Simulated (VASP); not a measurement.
# MnAs (F-43m) in VASP: notebook

MnAs is run at these levels: PBE, RPBE; tasks: single point.

Everything below comes from runs of VASP 6.6.1. Logs are shortened: lines on timing, memory, paths and dates and some standing lists are left out, and cuts for length are marked.

## Step 1: The cell of the first run

It takes space group F-43m (No. 216, cubic). Conventional cell: a = 5.318 Å, b = 5.318 Å, c = 5.318 Å, α = 90.00°, β = 90.00°, γ = 90.00°. Mn (site symmetry -43m) has 4 As at 2.30 Å within 3.0 Å. Within 3.0 Å of As (site symmetry -43m) lie 4 Mn at 2.30 Å.

## Step 2: Single point, PBE

The input, INCAR:

```
SYSTEM = MnAs
ALGO = Normal ; EDIFF = 1E-6
ENCUT = 500 ; GGA = PE
GGA_COMPAT = .FALSE. ; ISIF = 2
ISMEAR = -1 ; LASPH = .TRUE.
LCHARG = .TRUE. ; LELF = .TRUE.
LREAL = .FALSE. ; LVHAR = .TRUE.
LWAVE = .FALSE. ; NBANDS = 16
NELM = 120 ; PREC = Accurate
SIGMA = 0.0725
```

The input, KPOINTS:

```
k-points
0
G
  6 6 6
  0 0 0
```

The input, POSCAR:

```
MnAs
1.0
    0.0000000000      2.6590223735      2.6590223735
    2.6590223735      0.0000000000      2.6590223735
    2.6590223735      2.6590223735      0.0000000000
Mn As
1 1
Direct
    0.0000000000      0.0000000000      0.0000000000
    0.2500000000      0.2500000000      0.2500000000
```

Potentials or basis: VASP PAW PBE potentials, release 64 (Mn_pv, As).

On the command line:

```
> cat potpaw_PBE.64/Mn_pv/POTCAR potpaw_PBE.64/As/POTCAR > POTCAR
> mpirun -np 1 vasp_std > vasp.out
```

OUTCAR:

```text
SYSTEM = MnAs
   EDIFF = 1E-6
   ENCUT = 500
   GGA = PE
   ISIF = 2
   ISMEAR = -1
   LASPH = .TRUE.
   LREAL = .FALSE.
   NELM = 120
   PREC = Accurate

 ion  position               nearest neighbor table
   1  0.000  0.000  0.000-   2 2.30   2 2.30   2 2.30   2 2.30
   2  0.250  0.250  0.250-   1 2.30   1 2.30   1 2.30   1 2.30

  LATTYP: Found a face centered cubic cell.
 ALAT       =     5.3180447470

  Lattice vectors:

 A1 = (   0.0000000000,   2.6590223735,   2.6590223735)
 A2 = (   2.6590223735,   0.0000000000,   2.6590223735)
 A3 = (   2.6590223735,   2.6590223735,   0.0000000000)

Analysis of symmetry for initial positions (statically):
=====================================================================
 Subroutine PRICEL returns:
 Original cell was already a primitive cell.

 Routine SETGRP: Setting up the symmetry group for a
 face centered cubic supercell.

 Subroutine GETGRP returns: Found 24 space group operations
 (whereof 24 operations were pure point group operations)
 out of a pool of 48 trial point group operations.

The static configuration has the point symmetry T_d .

Analysis of symmetry for dynamics (positions and initial velocities):
=====================================================================
 Subroutine PRICEL returns:
 Original cell was already a primitive cell.

 Routine SETGRP: Setting up the symmetry group for a
 face centered cubic supercell.

 Subroutine GETGRP returns: Found 24 space group operations
 (whereof 24 operations were pure point group operations)
 out of a pool of 48 trial point group operations.

The dynamic configuration has the point symmetry T_d .

 Subroutine INISYM returns: Found 24 space group operations
 (whereof 24 operations are pure point group operations),
 and found     1 'primitive' translations

----------------------------------------------------------------------------------------

                                     Primitive cell

  volume of cell :      37.6007

  direct lattice vectors                    reciprocal lattice vectors
     0.000000000  2.659022374  2.659022374    -0.188039035  0.188039035  0.188039035
     2.659022374  0.000000000  2.659022374     0.188039035 -0.188039035  0.188039035
     2.659022374  2.659022374  0.000000000     0.188039035  0.188039035 -0.188039035

  length of vectors
     3.760425503  3.760425503  3.760425503     0.325693162  0.325693162  0.325693162

  position of ions in fractional coordinates (direct lattice)
     0.000000000  0.000000000  0.000000000
     0.250000000  0.250000000  0.250000000

  ion indices of the primitive-cell ions
   primitive index   ion index
                 1           1
                 2           2

----------------------------------------------------------------------------------------

 KPOINTS: k-points

Automatic generation of k-mesh.
 Grid dimensions read from file:
 generate k-points for:    6    6    6

 Generating k-lattice:

  Cartesian coordinates                     Fractional coordinates (reciprocal lattice)
    -0.031339839  0.031339839  0.031339839     0.166666667  0.000000000  0.000000000
     0.031339839 -0.031339839  0.031339839     0.000000000  0.166666667  0.000000000
     0.031339839  0.031339839 -0.031339839     0.000000000  0.000000000  0.166666667

  Length of vectors
     0.054282194  0.054282194  0.054282194

  Shift w.r.t. Gamma in fractional coordinates (k-lattice)
     0.000000000  0.000000000  0.000000000

 Subroutine IBZKPT returns following result:
 ===========================================

 Found     16 irreducible k-points:

 Following reciprocal coordinates:
            Coordinates               Weight
  0.000000  0.000000  0.000000      1.000000
  0.166667  0.000000  0.000000      8.000000
  0.333333  0.000000  0.000000      8.000000
  0.500000  0.000000  0.000000      4.000000
  0.166667  0.166667  0.000000      6.000000
  0.333333  0.166667  0.000000     24.000000
[... 8 lines left out ...]
 -0.333333  0.333333  0.166667     24.000000
 -0.333333  0.500000  0.166667     12.000000
   k-points           NKPTS =     16   k-points in BZ     NKDIM =     16   number of bands    NBANDS=     16
   number of dos      NEDOS =    301   number of ions     NIONS =      2
   total plane-waves  NPLWV =  21952
   dimension x,y,z NGX =    28 NGY =   28 NGZ =   28
   dimension x,y,z NGXF=    56 NGYF=   56 NGZF=   56
   ions per type =               1   1
   NGX,Y,Z   is equivalent  to a cutoff of  12.38, 12.38, 12.38 a.u.
   NGXF,Y,Z  is equivalent  to a cutoff of  24.76, 24.76, 24.76 a.u.
 SYSTEM =  MnAs
   PREC   = accura    normal or accurate (medium, high low for compatibility)
   ISTART =      0    job   : 0-new  1-cont  2-samecut
   ICHARG =      2    charge: 1-file 2-atom 10-const
   ISPIN  =      1    spin polarized calculation?
   LNONCOLLINEAR =      F non collinear calculations
   LSORBIT =      F    spin-orbit coupling
   LASPH  =      T    aspherical Exc in radial PAW
   ENCUT  =  500.0 eV  36.75 Ry    6.06 a.u.   6.86  6.86  6.86*2*pi/ulx,y,z
   NELM   =    120;   NELMIN=  2; NELMDL= -5     # of ELM steps
   EDIFF  = 0.1E-05   stopping-criterion for ELM
   LREAL  =      F    real-space projection
   EDIFFG = 0.1E-04   stopping-criterion for IOM
   NSW    =      0    number of steps for IOM
   IBRION =     -1    ionic relax: 0-MD 1-quasi-New 2-CG
   NFREE  =      0    steps in history (QN), initial steepest desc. (CG)
   ISIF   =      2    stress and relaxation
   ISYM   =      2    0-nonsym 1-usesym 2-fastsym
   POTIM  = 0.5000    time-step for ionic-motion
   TEBEG  =    0.0;   TEEND  =   0.0 temperature during run
   PSTRESS=    0.0 pullay stress
   NELECT =      18.0000    total number of electrons
   NUPDOWN=      -1.0000    fix difference up-down
   EMIN   =  10.00;   EMAX   =-10.00  energy-range for DOS
   EFERMI =   0.00;   METHOD = LEGACY
   ISMEAR =    -1;   SIGMA  =   0.07  broadening in eV -4-tet -1-fermi 0-gaus
   EFERMI_NEDOS =   21; number of points for ismear=-14 and -15
   IALGO  =     38    algorithm
   IMIX   =      4    mixing-type and parameters
     AMIX     =   0.40;   BMIX     =  1.00
     AMIX_MAG =   1.60;   BMIX_MAG =  1.00
  volume/ion in A,a.u.               =      18.80       126.87
  Fermi-wavevector in a.u.,A,eV,Ry     =   1.280660  2.420096 22.314762  1.640089
  Thomas-Fermi vector in A             =   2.413075
   LORBIT       =      0    0 simple, 1 ext, 2 COOP (PROOUT), +10 PAW based schemes
   GGA     = PE    functional components
   LHFCALC =     F    Hartree Fock is set to
   AEXX    =    0.0000 exact exchange contribution
   IVDW    =     0    specifies the selected vdW correction
   LEPSILON=     F    determine dielectric tensor
   LRPA    =     F    only Hartree local field effects (RPA)
 non-spin polarized calculation
  energy-cutoff  :      500.00
  volume of cell :       37.60
 maximum number of plane-waves:       982
   NGX = 13   NGY = 13   NGZ = 13

 number of electron      18.0000008 magnetization

 Free energy of the ion-electron system (eV)
  ---------------------------------------------------
  ext. energy  EPLUGINS =         0.00000000
  ---------------------------------------------------
  free energy    TOTEN  =       -12.70067449 eV

  energy without entropy =      -12.62872164  energy(sigma->0) =      -12.66469807

 E-fermi :   4.9155     XC(G=0): -10.4602

 val. band max:        4.8413000422   @ k =   0.3333   0.3333   0.0000
 cond. band min:       4.9290160661   @ k =   0.5000   0.5000   0.0000
 fundamental gap:      0.0877160240
 Fermi energy:         4.9155327409

 k-point     1 :       0.0000    0.0000    0.0000
  band No.  band energies     occupation
      1     -42.5396      2.00000
      2     -42.5396      2.00000
      3     -42.5396      2.00000
      4      -7.1465      2.00000
      5       2.3292      2.00000
      6       2.3292      2.00000
[... 8 lines left out ...]
     15      13.0394      0.00000
     16      13.0394      0.00000

 k-point     2 :       0.1667    0.0000    0.0000
  band No.  band energies     occupation
      1     -42.5424      2.00000
      2     -42.5401      2.00000
      3     -42.5401      2.00000
      4      -6.8521      2.00000
      5       1.8582      2.00000
      6       2.4154      2.00000
[... 8 lines left out ...]
     15      13.6739      0.00000
     16      13.6739      0.00000

 k-point     3 :       0.3333    0.0000    0.0000
  band No.  band energies     occupation
      1     -42.5482      2.00000
      2     -42.5410      2.00000
      3     -42.5410      2.00000
      4      -6.1486      2.00000
      5       0.8609      2.00000
      6       2.5463      2.00000
[... 8 lines left out ...]
     15      13.8783      0.00000
     16      14.7827      0.00000

 k-point     4 :       0.5000    0.0000    0.0000
  band No.  band energies     occupation
      1     -42.5510      2.00000
      2     -42.5415      2.00000
      3     -42.5415      2.00000
      4      -5.7053      2.00000
      5       0.2751      2.00000
      6       2.5823      2.00000
[... 8 lines left out ...]
     15      13.6930      0.00000
     16      15.2132      0.00000

 k-point     5 :       0.1667    0.1667    0.0000
  band No.  band energies     occupation
      1     -42.5424      2.00000
      2     -42.5407      2.00000
      3     -42.5407      2.00000
      4      -6.7534      2.00000
      5       1.7764      2.00000
      6       2.4421      2.00000
[... 8 lines left out ...]
     15      14.7105      0.00000
     16      14.7105      0.00000

 k-point     6 :       0.3333    0.1667    0.0000
  band No.  band energies     occupation
      1     -42.5467      2.00000
      2     -42.5418      2.00000
      3     -42.5417      2.00000
      4      -6.1782      2.00000
      5       1.1292      2.00000
      6       2.4826      2.00000
[... 8 lines left out ...]
     15      14.2463      0.00000
     16      15.3388      0.00000

 k-point     7 :       0.5000    0.1667    0.0000
  band No.  band energies     occupation
      1     -42.5501      2.00000
      2     -42.5430      2.00000
      3     -42.5421      2.00000
      4      -5.6031      2.00000
      5       0.5897      2.00000
      6       2.2843      2.00000
[... 8 lines left out ...]
     15      14.7848      0.00000
     16      16.0969      0.00000

 k-point     8 :      -0.3333    0.1667    0.0000
  band No.  band energies     occupation
      1     -42.5492      2.00000
      2     -42.5433      2.00000
      3     -42.5415      2.00000
      4      -5.7543      2.00000
      5       0.7892      2.00000
      6       2.1842      2.00000
[... 8 lines left out ...]
     15      14.4352      0.00000
     16      15.8868      0.00000

 k-point     9 :      -0.1667    0.1667    0.0000
  band No.  band energies     occupation
      1     -42.5453      2.00000
      2     -42.5419      2.00000
      3     -42.5405      2.00000
      4      -6.4146      2.00000
      5       1.4006      2.00000
      6       2.3400      2.00000
[... 8 lines left out ...]
     15      14.0060      0.00000
     16      14.0547      0.00000

 k-point    10 :       0.3333    0.3333    0.0000
  band No.  band energies     occupation
      1     -42.5481      2.00000
      2     -42.5430      2.00000
      3     -42.5430      2.00000
      4      -5.8082      2.00000
      5       0.7888      2.00000
      6       2.7953      2.00000
[... 8 lines left out ...]
     15      17.6298      0.00000
     16      17.6607      0.00000

 k-point    11 :       0.5000    0.3333    0.0000
  band No.  band energies     occupation
      1     -42.5499      2.00000
      2     -42.5445      2.00000
      3     -42.5434      2.00000
      4      -5.3562      2.00000
      5       0.6089      2.00000
      6       2.5262      2.00000
[... 8 lines left out ...]
     15      17.2193      0.00000
     16      17.3067      0.00000

 k-point    12 :      -0.3333    0.3333    0.0000
  band No.  band energies     occupation
      1     -42.5491      2.00000
      2     -42.5460      2.00000
      3     -42.5427      2.00000
      4      -5.3357      2.00000
      5       1.2061      2.00000
      6       1.4990      2.00000
[... 8 lines left out ...]
     15      16.0188      0.00000
     16      16.6026      0.00000

 k-point    13 :       0.5000    0.5000    0.0000
  band No.  band energies     occupation
      1     -42.5510      2.00000
      2     -42.5441      2.00000
      3     -42.5441      2.00000
      4      -5.2050      2.00000
      5       0.2880      2.00000
      6       3.1095      2.00000
[... 8 lines left out ...]
     15      19.9242      0.00000
     16      20.3061      0.00000

 k-point    14 :       0.5000    0.3333    0.1667
  band No.  band energies     occupation
      1     -42.5486      2.00000
      2     -42.5442      2.00000
      3     -42.5424      2.00000
      4      -5.6437      2.00000
      5       0.9153      2.00000
      6       2.1695      2.00000
[... 8 lines left out ...]
     15      14.1963      0.00000
     16      17.3240      0.00000

 k-point    15 :      -0.3333    0.3333    0.1667
  band No.  band energies     occupation
      1     -42.5494      2.00000
      2     -42.5453      2.00000
      3     -42.5430      2.00000
      4      -5.3354      2.00000
      5       1.0319      2.00000
      6       1.7331      2.00000
[... 8 lines left out ...]
     15      15.6486      0.00000
     16      16.2308      0.00000

 k-point    16 :      -0.3333    0.5000    0.1667
  band No.  band energies     occupation
      1     -42.5498      2.00000
      2     -42.5452      2.00000
      3     -42.5440      2.00000
      4      -5.1976      2.00000
      5       0.7957      2.00000
      6       2.1931      2.00000
[... 8 lines left out ...]
     15      15.9712      0.00000
     16      16.9977      0.00000

------------------------ aborting loop because EDIFF is reached ----------------------------------------

  FORCE on cell =-STRESS in cart. coord.  units (eV):
  Direction    XX          YY          ZZ          XY          YZ          ZX
  --------------------------------------------------------------------------------------
  -------------------------------------------------------------------------------------
  Total        0.0312660      0.0312660      0.0312660      0.0000000      0.0000000      0.0000000
  in kB        1.3322526      1.3322526      1.3322526      0.0000000      0.0000000      0.0000000
  external PRESSURE =       1.3322526 kB  Pullay stress =       0.0000000 kB

 VOLUME and BASIS-vectors are now :
 -----------------------------------------------------------------------------
  energy-cutoff  :      500.00
  volume of cell :       37.60
      direct lattice vectors                 reciprocal lattice vectors
     0.000000000  2.659022374  2.659022374    -0.188039035  0.188039035  0.188039035
     2.659022374  0.000000000  2.659022374     0.188039035 -0.188039035  0.188039035
     2.659022374  2.659022374  0.000000000     0.188039035  0.188039035 -0.188039035

 POSITION                                       TOTAL-FORCE (eV/Angst)
 -----------------------------------------------------------------------------------
      0.00000      0.00000      0.00000         0.000000      0.000000      0.000000
      1.32951      1.32951      1.32951        -0.000000     -0.000000     -0.000000
 -----------------------------------------------------------------------------------
    total drift:                                0.000001      0.000001      0.000001

  FREE ENERGIE OF THE ION-ELECTRON SYSTEM (eV)
  ---------------------------------------------------
  free  energy   TOTEN  =       -12.7006744916 eV

  energy  without entropy=      -12.6287216436  energy(sigma->0) =      -12.66469807
```

It took 12 s on 1 thread of Intel Xeon (Emerald Rapids), shared host; peak memory 0.16 GiB.

What came out:

```
Free energy            : -12.7007 eV
Pressure               : 0.1 GPa
Band gap on the k mesh : 0.03 eV (least direct gap 0.18 eV)
```

Caveat: the smearing spreads over this small gap. A k mesh can miss the band edges.

[end of part 1 of 2]

The gap in the log of VASP goes by the Fermi energy; the results here count the filled bands.